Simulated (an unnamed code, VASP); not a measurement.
# CdSe in VASP and in the unnamed code

INCAR

```
SYSTEM = CdSe
PREC = Accurate
ENCUT = 500
EDIFF = 1E-7
ISMEAR = 0
SIGMA = 0.02
LREAL = .FALSE.
LASPH = .TRUE.
NELM = 120
ALGO = Normal
ISIF = 3
LWAVE = .FALSE.
LCHARG = .FALSE.
GGA = PS
IBRION = 2
NSW = 100
EDIFFG = -0.01
GGA_COMPAT = .FALSE.
NELMIN = 4
```

The input KPOINTS:

```
regular mesh
0
G
  12 12 12
  0 0 0
```

POSCAR

```
CdSe
1.0
   -2.1998508682      2.1998508682      3.0769876521
    2.1998508682     -2.1998508682      3.0769876521
    2.1998508682      2.1998508682     -3.0769876521
Cd Se
1 1
Direct
    0.0000000000      0.0000000000      0.0000000000
    0.2500000000      0.7500000000      0.5000000000
```

Input for the unnamed code:

```yaml
crystal:
  lattice:
    - [-2.1998508682, 2.1998508682, 3.0769876521]
    - [2.1998508682, -2.1998508682, 3.0769876521]
    - [2.1998508682, 2.1998508682, -3.0769876521]
  atoms:
    - { symbol: Cd, position: [0.0, 0.0, 0.0] }
    - { symbol: Se, position: [0.25, 0.75, 0.5] }
basis:
  xc_grid: 1
kpoints:
  mp_grid: { grid: [12, 12, 12] }
hamiltonian:
  xc: pbesol
scf:
  occupations: { method: gaussian, width: 0.02 }
  algorithm: density_mixing
output:
  forces: true
  eigenvalues: true
  stress: true
relax:
  adjacent_minimum: "off"
  f_tol: 0.01
  max_steps: 80
  cell: { stress_tol: 0.05 }
```

Alike in both runs: task relaxation of cell and atoms; functional PBEsol; k mesh 12 × 12 × 12; occupations gaussian, width 0.02 eV; no spin polarisation.

```csv
,VASP,unnamed code
version,VASP 6.6.1,unnamed code
potentials or method,"VASP PAW PBE potentials, release 64 (Cd, Se)","scalar-relativistic, plane waves, PAW"
plane-wave cutoff (eV),500,420
valence electrons in the cell,18,36
```

```csv
,VASP,unnamed code,unnamed code less VASP
"gap on the k mesh at the Fermi level, each at its own relaxed structure (eV)",0.46,0.47,+0.013
relaxed volume (Å³/atom),28.32,28.12,-0.203
relaxed length of the cell vector where the two differ most in proportion (Å),4.308,4.298,-0.0099
```

VASP's potentials were made for PBE, not for PBEsol. VASP's potentials hold 18 valence electrons a cell and the unnamed code's 36, so a difference there can come from the potentials and not from the codes.

Run times:

|  | VASP | unnamed code |
| --- | --- | --- |
| wall time | not given | 71 s |
| run on | 1 core | 1 thread |
| processor | virtual AMD Turin | Arm Neoverse V2 |
| launch command | `mpirun -np 1 vasp_std > vasp.out` | `dft run input.yaml --threads 1 --pin off --max-ram 2560MiB --backend cpu --events-out ev --progress --plain --runs-dir out` |

Each run was timed once on a shared host, so it is rough. The unnamed code's time covers its whole relaxation, of 5 steps. The unnamed code was a development build.
